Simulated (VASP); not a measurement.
A run of VASP 6.6.1:

File POSCAR:

```
TiSe2
1.0
    3.4882103600      0.0000000000      0.0000000000
   -1.7441051800      3.0208787855      0.0000000000
    0.0000000000      0.0000000000      5.9228549200
Se Ti
2 1
Direct
    0.6666666667      0.3333333333      0.7448000000
    0.3333333333      0.6666666667      0.2552000000
    0.0000000000      0.0000000000      0.0000000000
```

File INCAR.step1:

```
PREC = Accurate ; ENCUT = 550
ISMEAR = -1 ; SIGMA = 0.01
LREAL = False ; LASPH = True
NELM = 200 ; LMAXMIX = 4
LDAU = True ; LDAUTYPE = 2
LDAUL = -1 2 ; LDAUU = 0 3
LDAUJ = 0 0 ; NBANDS = 19
GGA = PE ; ALGO = Normal
EDIFF = 1E-5 ; LWAVE = True
LCHARG = False ; GGA_COMPAT = False
```

The input INCAR.step2:

```
PREC = Accurate ; ENCUT = 550
EDIFF = 1E-6 ; ISMEAR = -1
SIGMA = 0.01 ; LREAL = False
LASPH = True ; NELM = 200
ALGO = Normal ; ISIF = 2
LWAVE = False ; LCHARG = False
LMAXMIX = 4 ; LDAU = True
LDAUTYPE = 2 ; LDAUL = -1 2
LDAUU = 0 3 ; LDAUJ = 0 0
LDAUPRINT = 1 ; METAGGA = R2SCAN
LMIXTAU = True ; IVDW = 13
VDW_S6 = 1.0 ; VDW_S8 = 0.6018749
VDW_A1 = 0.51559235 ; VDW_A2 = 5.77342911
NBANDS = 19 ; ISTART = 1
GGA_COMPAT = False
```

The input KPOINTS:

```
Automatic mesh
0
Gamma
  9 9 5
```

Potentials or basis: VASP PAW PBE potentials, release 64 (Se, Ti_sv).

Launch:

```sh
$ cat potpaw_PBE.64/Se/POTCAR potpaw_PBE.64/Ti_sv/POTCAR > POTCAR
$ cp INCAR.step1 INCAR
$ mpirun -np 1 vasp_std > vasp.out
$ cp INCAR.step2 INCAR
$ mpirun -np 1 vasp_std > vasp.out
```

Hardware: 1 thread of Intel(R) Xeon(R) Platinum 8375C CPU @ 2.90GHz (Ice Lake), on a shared host.

Task: How long does it take, and how much memory?

Result: Run time: 4.8 min on 1 thread of Intel(R) Xeon(R) Platinum 8375C CPU @ 2.90GHz (Ice Lake) (shared host), peak memory 0.23 GiB. Counts: k points 50.
